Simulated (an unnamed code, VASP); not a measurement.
One calculation of Co3Si, two programs

```
Co Si
1.0
     4.90867    0.00000    0.00000
    -2.45433    4.25103    0.00000
     0.00000    0.00000    4.05794
Co Si
6 2
Cartesian
  0.0000 1.4361 3.0435
  1.2107 3.5330 3.0435
  -1.2107 3.5330 3.0435
  2.4543 2.8150 1.0145
  1.2437 0.7180 1.0145
  3.6650 0.7180 1.0145
  2.4543 1.4170 3.0435
  0.0000 2.8340 1.0145
```

Alike in both runs: functional r2SCAN; k mesh 12 × 12 × 10; occupations gaussian, width 0.1 eV; collinear spin.

The unnamed code relaxed the structure, and its values are those at the end. VASP's run is a single point on that final structure, the one shown.

|  | VASP | unnamed code |
| --- | --- | --- |
| version | VASP 6.6.1 | unnamed code |
| potentials or method | VASP PAW PBE potentials, release 64 (Co, Si) | scalar-relativistic, plane waves, PAW |
| plane-wave cutoff (eV) | 660 | 500 |
| valence electrons in the cell | 62 | 110 |

|  | VASP | unnamed code | unnamed code less VASP |
| --- | --- | --- | --- |
| gap on the k mesh at the Fermi level (eV) | none | none | - |
| pressure (GPa) | -0.1 | 0.0 | +0.09 |
| rms of the force components (eV/Å) | 0.004 | 0.001 | -0.0029 |
| net moment per atom (μB) | 0.98 | 0.98 | +0.005 |
| size of the moment on the site where the two differ most (μB) | 1.39 | 1.43 | +0.041 |

VASP's potentials were made for PBE, not for r2SCAN. Site moments also hang on the region over which each program counts them. A gap of «none» marks a metal or a gap that the smearing closes. VASP's potentials hold 62 valence electrons a cell and the unnamed code's 110, so a difference there can come from the potentials and not from the codes.

How long it took:

- unnamed code: 34 min of wall time on 1 thread of an Arm Neoverse V2, started by `dft run input.yaml --threads 1 --pin off --max-ram 3072MiB --backend cpu --events-out ev --progress --plain --runs-dir out`.

Each time is that of a single run on a shared host, so it is rough. The unnamed code's time covers its whole relaxation, of 7 steps. The unnamed code was a development build.
